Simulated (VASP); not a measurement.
# B2As3 (Cm) in VASP: single point with PBE

Aim: the single point of B2As3 with PBE.

Program: VASP 6.6.1. These are calculated values, not measurements. Logs are shortened: lines on timing, memory, paths and dates and some standing lists are left out, and cuts for length are marked.

## (1) The cell of the first run

It takes space group Cm (No. 8, monoclinic). Conventional cell: a = 5.933 Å, b = 3.368 Å, c = 8.159 Å, α = 90.00°, β = 103.47°, γ = 90.00°. Within 2.7 Å of B (site symmetry m) lie 4 As at 2.06 to 2.12 Å. Within 2.7 Å of B (site symmetry m) lie 4 As at 2.07 to 2.13 Å. As (site symmetry m) has 3 B at 2.07 Å and 1 As at 2.55 Å within 2.7 Å. As (site symmetry m) has 3 B at 2.06 to 2.09 Å and 1 As at 2.55 Å within 2.7 Å. Within 2.8 Å of As (site symmetry m) lie 2 B at 2.12 to 2.13 Å.

The cell was generated, and may not be a known phase.

## (2) Single point, PBE

Contents of INCAR:

```
ALGO = Normal
EDIFF = 1E-6
ENCUT = 500
GGA = PE
GGA_COMPAT = F
ISIF = 2
ISMEAR = 0
LASPH = T
LCHARG = F
LREAL = F
LWAVE = F
NBANDS = 18
NELM = 120
PREC = Accurate
SIGMA = 0.1
```

Contents of KPOINTS:

```
k-points
0
Gamma
  6 6 2
```

Contents of POSCAR:

```
B2As3
1.0
    2.9664959280     -1.6841224570      0.0048436476
    2.9664959280      1.6841224570      0.0048436476
   -1.9136288772      0.0000000000      7.9317506239
B As
2 3
Direct
    0.8634079710      0.8634079710      0.2694446306
    0.0479036149      0.0479036149      0.7798462979
    0.4057100104      0.4057100104      0.8635404208
    0.5025708177      0.5025708177      0.1854885564
    0.8494075960      0.8494075960      0.5266790543
```

Potentials or basis: VASP PAW PBE potentials, release 64 (B, As).

Launch:

```bash
> cat potpaw_PBE.64/B/POTCAR potpaw_PBE.64/As/POTCAR > POTCAR
> mpirun -np 1 vasp_std > vasp.out
```

OUTCAR:

```text
EDIFF = 1E-6
   ENCUT = 500
   GGA = PE
   ISIF = 2
   ISMEAR = 0
   LASPH = T
   LREAL = F
   NELM = 120
   PREC = Accurate

 ion  position               nearest neighbor table
   1  0.863  0.863  0.269-   4 2.06   4 2.06   4 2.09   5 2.12
   2  0.048  0.048  0.780-   3 2.07   3 2.07   3 2.07   5 2.13
   3  0.406  0.406  0.864-   2 2.07   2 2.07   2 2.07   4 2.55
   4  0.503  0.503  0.185-   1 2.06   1 2.06   1 2.09   3 2.55
   5  0.849  0.849  0.527-   1 2.12   2 2.13

  LATTYP: Found a base centered monoclinic cell.
 ALAT       =     5.9329997646
 B/A-ratio  =     0.5677136436
 C/A-ratio  =     1.3752450595
 COS(beta)  =    -0.2329450861

  Lattice vectors:

 A1 = (   2.9664959280,  -1.6841224570,   0.0048436476)
 A2 = (   2.9664959280,   1.6841224570,   0.0048436476)
 A3 = (  -1.9136288772,   0.0000000000,   7.9317506239)

Analysis of symmetry for initial positions (statically):
=====================================================================
 Subroutine PRICEL returns:
 Original cell was already a primitive cell.

 Routine SETGRP: Setting up the symmetry group for a
 base centered monoclinic supercell.

 Subroutine GETGRP returns: Found  2 space group operations
 (whereof  2 operations were pure point group operations)
 out of a pool of  4 trial point group operations.

The static configuration has the point symmetry C_1h.

Analysis of symmetry for dynamics (positions and initial velocities):
=====================================================================
 Subroutine PRICEL returns:
 Original cell was already a primitive cell.

 Routine SETGRP: Setting up the symmetry group for a
 base centered monoclinic supercell.

 Subroutine GETGRP returns: Found  2 space group operations
 (whereof  2 operations were pure point group operations)
 out of a pool of  4 trial point group operations.

The dynamic configuration has the point symmetry C_1h.

 Subroutine INISYM returns: Found  2 space group operations
 (whereof  2 operations are pure point group operations),
 and found     1 'primitive' translations

----------------------------------------------------------------------------------------

                                     Primitive cell

  volume of cell :      79.2844

  direct lattice vectors                    reciprocal lattice vectors
     2.966495928 -1.684122457  0.004843648     0.168482656 -0.296890525  0.040648438
     2.966495928  1.684122457  0.004843648     0.168482656  0.296890525  0.040648438
    -1.913628877  0.000000000  7.931750624    -0.000205773  0.000000000  0.126025927

  length of vectors
     3.411215326  3.411215326  8.159328614     0.343777086  0.343777086  0.126026095

  position of ions in fractional coordinates (direct lattice)
     0.863407971  0.863407971  0.269444631
     0.047903615  0.047903615  0.779846298
     0.405710010  0.405710010  0.863540421
     0.502570818  0.502570818  0.185488556
     0.849407596  0.849407596  0.526679054

  ion indices of the primitive-cell ions
   primitive index   ion index
                 1           1
                 2           2
                 3           3
                 4           4
                 5           5

----------------------------------------------------------------------------------------

 KPOINTS: k-points

Automatic generation of k-mesh.
 Grid dimensions read from file:
 generate k-points for:    6    6    2

 Generating k-lattice:

  Cartesian coordinates                     Fractional coordinates (reciprocal lattice)
     0.028080443 -0.049481754  0.006774740     0.166666667 -0.000000000 -0.000000000
     0.028080443  0.049481754  0.006774740    -0.000000000  0.166666667 -0.000000000
    -0.000102887  0.000000000  0.063012964     0.000000000  0.000000000  0.500000000

  Length of vectors
     0.057296181  0.057296181  0.063013048

  Shift w.r.t. Gamma in fractional coordinates (k-lattice)
     0.000000000  0.000000000  0.000000000

 Subroutine IBZKPT returns following result:
 ===========================================

 Found     26 irreducible k-points:

 Following reciprocal coordinates:
            Coordinates               Weight
  0.000000  0.000000  0.000000      1.000000
  0.166667  0.000000 -0.000000      4.000000
  0.333333 -0.000000 -0.000000      4.000000
  0.500000 -0.000000 -0.000000      2.000000
  0.166667  0.166667 -0.000000      2.000000
  0.333333  0.166667 -0.000000      4.000000
[... 16 lines left out ...]
  0.333333  0.333333  0.500000      2.000000
  0.500000  0.333333  0.500000      4.000000
 [... further k-points ...]
   k-points           NKPTS =     26   k-points in BZ     NKDIM =     26   number of bands    NBANDS=     18
   number of dos      NEDOS =    301   number of ions     NIONS =      5
   total plane-waves  NPLWV =  47040
   dimension x,y,z NGX =    28 NGY =   28 NGZ =   60
   dimension x,y,z NGXF=    56 NGYF=   56 NGZF=  120
   ions per type =               2   3
   NGX,Y,Z   is equivalent  to a cutoff of  13.65, 13.65, 12.22 a.u.
   NGXF,Y,Z  is equivalent  to a cutoff of  27.29, 27.29, 24.45 a.u.
 SYSTEM =  unknown system
   PREC   = accura    normal or accurate (medium, high low for compatibility)
   ISTART =      0    job   : 0-new  1-cont  2-samecut
   ICHARG =      2    charge: 1-file 2-atom 10-const
   ISPIN  =      1    spin polarized calculation?
   LNONCOLLINEAR =      F non collinear calculations
   LSORBIT =      F    spin-orbit coupling
   LASPH  =      T    aspherical Exc in radial PAW
   ENCUT  =  500.0 eV  36.75 Ry    6.06 a.u.   6.22  6.22 14.88*2*pi/ulx,y,z
   NELM   =    120;   NELMIN=  2; NELMDL= -5     # of ELM steps
   EDIFF  = 0.1E-05   stopping-criterion for ELM
   LREAL  =      F    real-space projection
   EDIFFG = 0.1E-04   stopping-criterion for IOM
   NSW    =      0    number of steps for IOM
   IBRION =     -1    ionic relax: 0-MD 1-quasi-New 2-CG
   NFREE  =      0    steps in history (QN), initial steepest desc. (CG)
   ISIF   =      2    stress and relaxation
   ISYM   =      2    0-nonsym 1-usesym 2-fastsym
   POTIM  = 0.5000    time-step for ionic-motion
   TEBEG  =    0.0;   TEEND  =   0.0 temperature during run
   PSTRESS=    0.0 pullay stress
   NELECT =      21.0000    total number of electrons
   NUPDOWN=      -1.0000    fix difference up-down
   EMIN   =  10.00;   EMAX   =-10.00  energy-range for DOS
   EFERMI =   0.00;   METHOD = LEGACY
   ISMEAR =     0;   SIGMA  =   0.10  broadening in eV -4-tet -1-fermi 0-gaus
   EFERMI_NEDOS =   21; number of points for ismear=-14 and -15
   IALGO  =     38    algorithm
   IMIX   =      4    mixing-type and parameters
     AMIX     =   0.40;   BMIX     =  1.00
     AMIX_MAG =   1.60;   BMIX_MAG =  1.00
  volume/ion in A,a.u.               =      15.86       107.01
  Fermi-wavevector in a.u.,A,eV,Ry     =   1.051362  1.986785 15.039351  1.105361
  Thomas-Fermi vector in A             =   2.186402
   LORBIT       =      0    0 simple, 1 ext, 2 COOP (PROOUT), +10 PAW based schemes
   GGA     = PE    functional components
   LHFCALC =     F    Hartree Fock is set to
   AEXX    =    0.0000 exact exchange contribution
   IVDW    =     0    specifies the selected vdW correction
   LEPSILON=     F    determine dielectric tensor
   LRPA    =     F    only Hartree local field effects (RPA)
 non-spin polarized calculation
 Gauss-broadening in eV      SIGMA  =   0.10
  energy-cutoff  :      500.00
  volume of cell :       79.28
 maximum number of plane-waves:      2026
 NGX is ok and might be reduce to    28

 number of electron      21.0000000 magnetization

 Free energy of the ion-electron system (eV)
  ---------------------------------------------------
  ext. energy  EPLUGINS =         0.00000000
  ---------------------------------------------------
  free energy    TOTEN  =       -25.91957433 eV

  energy without entropy =      -25.91454273  energy(sigma->0) =      -25.91705853

 E-fermi :   5.8299     XC(G=0): -10.2732

 val. band max:        5.8262697471   @ k =   0.3333  -0.0000   0.5000
 cond. band min:       5.8344639201   @ k =  -0.1667   0.1667   0.0000
 fundamental gap:      0.0081941730
 Fermi energy:         5.8298520070

 k-point     1 :       0.0000    0.0000    0.0000
  band No.  band energies     occupation
      1      -9.7191      2.00000
      2      -8.2951      2.00000
      3      -6.4001      2.00000
      4      -0.1425      2.00000
      5       0.2990      2.00000
      6       3.7668      2.00000
[... 10 lines left out ...]
     17       9.9279      0.00000
     18      10.3794      0.00000

 k-point     2 :       0.1667    0.0000   -0.0000
  band No.  band energies     occupation
      1      -9.3253      2.00000
      2      -7.9189      2.00000
      3      -6.0636      2.00000
      4      -0.1945      2.00000
      5       0.6977      2.00000
      6       1.5970      2.00000
[... 10 lines left out ...]
     17      10.8025      0.00000
     18      10.9354      0.00000

 k-point     3 :       0.3333   -0.0000   -0.0000
  band No.  band energies     occupation
      1      -8.2263      2.00000
      2      -6.8892      2.00000
      3      -5.2898      2.00000
      4      -1.4798      2.00000
      5      -1.3086      2.00000
      6       0.3091      2.00000
[... 10 lines left out ...]
     17      11.8477      0.00000
     18      13.2508      0.00000

 k-point     4 :       0.5000   -0.0000   -0.0000
  band No.  band energies     occupation
      1      -7.1897      2.00000
      2      -6.1650      2.00000
      3      -4.9119      2.00000
      4      -3.0249      2.00000
      5      -2.5257      2.00000
      6      -0.0948      2.00000
[... 10 lines left out ...]
     17      11.7018      0.00000
     18      13.6050      0.00000

 k-point     5 :       0.1667    0.1667   -0.0000
  band No.  band energies     occupation
      1      -9.3271      2.00000
      2      -7.9803      2.00000
      3      -6.0017      2.00000
      4      -0.5264      2.00000
      5       0.9373      2.00000
      6       1.6943      2.00000
[... 10 lines left out ...]
     17      10.6993      0.00000
     18      11.2128      0.00000

 k-point     6 :       0.3333    0.1667   -0.0000
  band No.  band energies     occupation
      1      -8.5782      2.00000
      2      -7.3162      2.00000
      3      -5.3821      2.00000
      4      -0.9462      2.00000
      5      -0.3012      2.00000
      6       0.5647      2.00000
[... 10 lines left out ...]
     17      10.7149      0.00000
     18      11.4847      0.00000

 k-point     7 :       0.5000    0.1667    0.0000
  band No.  band energies     occupation
      1      -7.3408      2.00000
      2      -6.2463      2.00000
      3      -4.8113      2.00000
      4      -2.5434      2.00000
      5      -2.0076      2.00000
      6      -0.0120      2.00000
[... 10 lines left out ...]
     17      12.2843      0.00000
     18      13.1759      0.00000

 k-point     8 :      -0.3333    0.1667    0.0000
  band No.  band energies     occupation
      1      -7.3474      2.00000
      2      -5.9744      2.00000
      3      -5.1085      2.00000
      4      -2.5007      2.00000
      5      -2.0597      2.00000
      6       0.1304      2.00000
[... 10 lines left out ...]
     17      11.8695      0.00000
     18      13.2346      0.00000
[... 229 lines left out ...]
     17      10.8051      0.00000
     18      11.5806      0.00000

 k-point    20 :       0.5000    0.1667    0.5000
  band No.  band energies     occupation
      1      -7.3551      2.00000
      2      -6.1664      2.00000
      3      -4.9128      2.00000
      4      -2.8943      2.00000
      5      -1.4698      2.00000
      6       0.2494      2.00000
[... 10 lines left out ...]
     17      10.8439      0.00000
     18      12.3132      0.00000

 k-point    21 :      -0.3333    0.1667    0.5000
  band No.  band energies     occupation
      1      -7.2562      2.00000
      2      -6.3091      2.00000
      3      -4.7244      2.00000
      4      -2.9909      2.00000
      5      -1.4839      2.00000
      6       0.0652      2.00000
[... 10 lines left out ...]
     17      10.9189      0.00000
     18      12.3229      0.00000

 k-point    22 :      -0.1667    0.1667    0.5000
  band No.  band energies     occupation
      1      -8.3731      2.00000
      2      -7.6826      2.00000
      3      -4.7918      2.00000
      4      -1.8522      2.00000
      5       0.0445      2.00000
      6       0.1255      2.00000
[... 10 lines left out ...]
     17      10.8215      0.00000
     18      11.8354      0.00000

 k-point    23 :       0.3333    0.3333    0.5000
  band No.  band energies     occupation
      1      -8.2087      2.00000
      2      -7.2092      2.00000
      3      -4.9277      2.00000
      4      -1.9115      2.00000
      5      -1.2978      2.00000
      6       0.0360      2.00000
[... 10 lines left out ...]
     17      11.1168      0.00000
     18      12.3666      0.00000

 k-point    24 :       0.5000    0.3333    0.5000
  band No.  band energies     occupation
      1      -7.4175      2.00000
      2      -6.2590      2.00000
      3      -4.8293      2.00000
      4      -2.5690      2.00000
      5      -2.1417      2.00000
      6       0.1907      2.00000
[... 10 lines left out ...]
     17      11.7805      0.00000
     18      12.6836      0.00000

 [... further k-points ...]

------------------------ aborting loop because EDIFF is reached ----------------------------------------

  FORCE on cell =-STRESS in cart. coord.  units (eV):
  Direction    XX          YY          ZZ          XY          YZ          ZX
  --------------------------------------------------------------------------------------
  -------------------------------------------------------------------------------------
  Total        0.2349660      0.2475970      0.2362130      0.0000000      0.0000000     -0.0125073
  in kB        4.7481899      5.0034366      4.7733886      0.0000000      0.0000000     -0.2527464
  external PRESSURE =       4.8416717 kB  Pullay stress =       0.0000000 kB

 VOLUME and BASIS-vectors are now :
 -----------------------------------------------------------------------------
  energy-cutoff  :      500.00
  volume of cell :       79.28
      direct lattice vectors                 reciprocal lattice vectors
     2.966495928 -1.684122457  0.004843648     0.168482656 -0.296890525  0.040648438
     2.966495928  1.684122457  0.004843648     0.168482656  0.296890525  0.040648438
    -1.913628877  0.000000000  7.931750624    -0.000205773  0.000000000  0.126025927

 POSITION                                       TOTAL-FORCE (eV/Angst)
 -----------------------------------------------------------------------------------
      4.60698      0.00000      2.14553        -0.011367      0.000000      0.013149
     -1.20812      0.00000      6.18601         0.003379      0.000000     -0.017736
      0.75458      0.00000      6.85332         0.004121      0.000000     -0.019347
      2.62679      0.00000      1.47612         0.011812      0.000000      0.015928
      4.03166      0.00000      4.18572        -0.007945      0.000000      0.008006
 -----------------------------------------------------------------------------------
    total drift:                                0.000062      0.000000     -0.000007

  FREE ENERGIE OF THE ION-ELECTRON SYSTEM (eV)
  ---------------------------------------------------
  free  energy   TOTEN  =       -25.9195743348 eV

  energy  without entropy=      -25.9145427334  energy(sigma->0) =      -25.91705853
```

It took 36 s on 1 thread of Intel Xeon (Emerald Rapids), shared host; peak memory 0.21 GiB.

What came out:

```
Free energy            : -25.9196 eV
Pressure               : 0.5 GPa
Largest force          : 0.020 eV/Å
Band gap on the k mesh : zero (an odd number of electrons rules out a gap without spin polarisation)
```

Forces in eV/Å, atoms in the order of the input:
```
B   -0.011  0.000  0.013
B    0.003  0.000 -0.018
As   0.004  0.000 -0.019
As   0.012  0.000  0.016
As  -0.008  0.000  0.008
```

Caveat: the k points lie up to 0.40 Å⁻¹ apart, too coarse for converged energies and pressures of a metal; an odd number of electrons without spin polarisation forces a metal; a magnetic or distorted state may lie lower.
